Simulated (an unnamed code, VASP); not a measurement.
One calculation of PtSeS4, two programs

```
Pt Se S
1.0
     5.35194    0.00000    0.00000
     0.00000    5.35194    0.00000
     0.00000    0.00000    5.35194
Pt Se S
1 1 4
Direct
  0.00000 0.00000 0.00000
  0.50000 0.50000 0.50000
  0.24220 0.24220 0.24220
  0.24220 0.75780 0.75780
  0.75780 0.75780 0.24220
  0.75780 0.24220 0.75780
```

Change from the starting cell: species swapped into the H4BrN type (P-43m, No. 215).

Alike in both runs: functional PBE; k mesh 8 × 8 × 8; occupations gaussian, width 0.1 eV; no spin polarisation.

The unnamed code relaxed the structure, and its values are those at the end. VASP's run is a single point on that final structure, the one shown.

```csv
,VASP,unnamed code
version,VASP 6.6.1,unnamed code
potentials or method,"VASP PAW PBE potentials, release 64 (Pt, Se, S)","scalar-relativistic, plane waves, PAW"
plane-wave cutoff (eV),520,420
valence electrons in the cell,40,58
```

```csv
,VASP,unnamed code,unnamed code less VASP
gap on the k mesh at the Fermi level (eV),none,none,-
pressure (GPa),-0.1,0.0,+0.10
rms of the force components (eV/Å),0.004,0.001,-0.0034
```

A gap of «none» marks a metal or a gap that the smearing closes. VASP's potentials hold 40 valence electrons a cell and the unnamed code's 58, so a difference there can come from the potentials and not from the codes.

Neither program's run includes spin-orbit coupling.

How long it took:

- unnamed code: 31 s of wall time on 1 thread of an Intel Xeon Platinum 8488C (Sapphire Rapids), started by `dft run input.yaml --threads 1 --pin off --max-ram 2560MiB --backend cpu --events-out ev --progress --plain --runs-dir out`.

Each run was timed once on a shared host, so it is rough. The unnamed code's time covers its whole relaxation, of 3 steps. The unnamed code was a development build. These times show the scale of the cost.
